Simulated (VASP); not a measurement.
A run of VASP 6.6.1 is set up as follows.

File INCAR:

```
PREC = Accurate
ENCUT = 520
EDIFF = 1E-7
ISMEAR = -1
SIGMA = 0.02
LREAL = False
LASPH = True
NELM = 60
ALGO = Normal
ISIF = 2
LWAVE = False
LCHARG = True
LDIPOL = True
IDIPOL = 3
DIPOL = 0.5 0.5 0.294
GGA = PE
LELF = True
LVHAR = True
LVACPOTAV = True
NBANDS = 20
```

Contents of KPOINTS:

```
Automatic mesh
0
Gamma
  12 12 1
```

The input POSCAR:

```
TeWO
1.0
    3.1729585529      0.0000000000      0.0000000000
   -1.5864792765      2.7341233984      0.0000000000
    0.0000000000      0.0000000000     30.6454919224
W O Te
1 1 1
Direct
    0.3331358366      0.6662716733      0.3033933173
    0.6668351880      0.3336703761      0.3382085573
    0.6666956420      0.3333912840      0.2394412513
```

Potentials or basis: VASP PAW PBE potentials, release 64 (W_sv, O, Te).

The run is started by

```sh
$ cat potpaw_PBE.64/W_sv/POTCAR potpaw_PBE.64/O/POTCAR potpaw_PBE.64/Te/POTCAR > POTCAR
$ mpirun -np 1 vasp_std > vasp.out
```

Task: Estimate the largest force.

Result: 0.404 eV/Å.

Task: Estimate the band gap on the k mesh.

Result: 0.74 eV, indirect (least direct gap 1.68 eV).

Forces on the atoms (eV/Å):
```
W    0.000 -0.005  0.039
O    0.000  0.004  0.365
Te   0.000  0.002 -0.404
```

Caveat: the cell differs from its parent crystal (uniaxial y strain -0.5%); spin-orbit coupling is left out, which moves the levels of the heavy elements.

Timing: the PBE single point behind this (3 atoms in its input) took 4.9 min of wall time on one MPI rank of AMD EPYC 9R45 (Zen 5). The host was shared with other jobs, which can slow a run.
